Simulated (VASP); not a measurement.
Here is a VASP 6.6.1 calculation.

File INCAR:

```
SYSTEM = Na
ALGO = Normal
EDIFF = 1E-6
ENCUT = 520
GGA = CA
ISIF = 2
ISMEAR = -1
LASPH = .TRUE.
LCHARG = .FALSE.
LREAL = .FALSE.
LWAVE = .FALSE.
NBANDS = 14
NELM = 100
PREC = Accurate
SIGMA = 0.08
```

The input KPOINTS:

```
k-points
0
G
  10 10 10
  0 0 0
```

POSCAR

```
Na
1.0
    0.0000000000      2.6812078519      2.6812078519
    2.6812078519      0.0000000000      2.6812078519
    2.6812078519      2.6812078519      0.0000000000
Na
2
Direct
   -0.1250000000     -0.1250000000     -0.1250000000
    0.1250000000      0.1250000000      0.1250000000
```

Potentials or basis: VASP PAW LDA potentials, release 64 (Na_pv).

Run with:

```bash
$ cat potpaw_LDA.64/Na_pv/POTCAR > POTCAR
$ mpirun -np 1 vasp_std > vasp.out
```

Problem. Predict the band gap on the k mesh.

Solution. Zero (bands 7 and 8 overlap by 1.39 eV).

Problem. What does it give for the pressure?

Solution. 16.4 GPa.

Caveat: the cell stands under pressure.

Run time: the LDA single point behind this (2 atoms in its input) needed 14 s (wall time) on one MPI rank of Intel Xeon Platinum 8275CL (Skylake/Cascade Lake). The host was shared with other jobs.
